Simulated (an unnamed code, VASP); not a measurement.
## One calculation of AlGaN, two programs

Contents of INCAR:

```
ALGO = Normal
EDIFF = 1E-6
EDIFFG = -0.01
ENCUT = 600
GGA = PE
IBRION = 2
ISIF = 3
ISMEAR = 0
LASPH = T
LCHARG = F
LREAL = F
LWAVE = F
NELM = 80
NSW = 100
PREC = Accurate
SIGMA = 0.1
```

KPOINTS

```
k-points
0
Gamma
  12 12 14
```

POSCAR

```
AlGaN
1.0
    3.6417504200      0.0000000000      0.0000000000
   -1.8208752100      3.1538483700      0.0000000000
    0.0000000000      0.0000000000      3.5223348500
Al Ga N
1 1 1
Direct
    0.0000000000      0.0000000000      0.5000000000
    0.3333333300      0.6666666700      0.0000000000
    0.6666666700      0.3333333300      0.0000000000
```

Input for the unnamed code:

```yaml
crystal:
  lattice:
    - [3.64175042, 0.0, 0.0]
    - [-1.82087521, 3.15384837, 0.0]
    - [0.0, 0.0, 3.52233485]
  atoms:
    - { symbol: Al, position: [0.0, 0.0, 0.5] }
    - { symbol: Ga, position: [0.33333333, 0.66666667, 0.0] }
    - { symbol: "N", position: [0.66666667, 0.33333333, 0.0] }
basis:
  ecutwfc: 420
kpoints:
  mp_grid: { grid: [12, 12, 14] }
hamiltonian:
  xc: pbe
scf:
  occupations: { method: gaussian, width: 0.1 }
output:
  forces: true
  stress: true
  eigenvalues: true
relax:
  adjacent_minimum: "off"
  f_tol: 0.01
  max_steps: 80
  cell: { stress_tol: 0.05 }
```

Change from the starting cell: species swapped into the ErNiAs type (P-6m2, No. 187).

Alike in both runs: task relaxation of cell and atoms; functional PBE; k mesh 12 × 12 × 14; occupations gaussian, width 0.1 eV; no spin polarisation.

|  | VASP | unnamed code |
| --- | --- | --- |
| version | VASP 6.6.1 | unnamed code |
| potentials or method | VASP PAW PBE potentials, release 64 (Al, Ga_d, N), cutoff 600 eV | scalar-relativistic, plane waves, PAW |
| valence electrons in the cell | 21 | 21 |

|  | VASP | unnamed code | unnamed code less VASP |
| --- | --- | --- | --- |
| gap on the k mesh at the Fermi level, each at its own relaxed structure (eV) | none | none | - |
| relaxed volume (Å³/atom) | 15.88 | 18.70 | +2.820 |
| relaxed length of the cell vector where the two differ most in proportion (Å) | 5.297 | 6.385 | +1.0878 |

A gap of «none» marks a metal or a gap that the smearing closes. One of these differences is far larger than is usual between the two programs; its cause wasn't traced.

Noted on VASP's run: the volume moved by over 15 %.

Time and hardware:

- unnamed code: 12 min of wall time on 1 thread of an Intel Xeon at 2.5 GHz (Skylake/Cascade Lake), started by `dft run input.yaml --threads 1 --pin off --max-ram 2560MiB --backend cpu --events-out ev --progress --plain --runs-dir out`.

Each time is that of a single run on a shared host, so it is rough. The unnamed code's time covers its whole relaxation, of 30 steps. The unnamed code was a development build. These times show the scale of the cost.
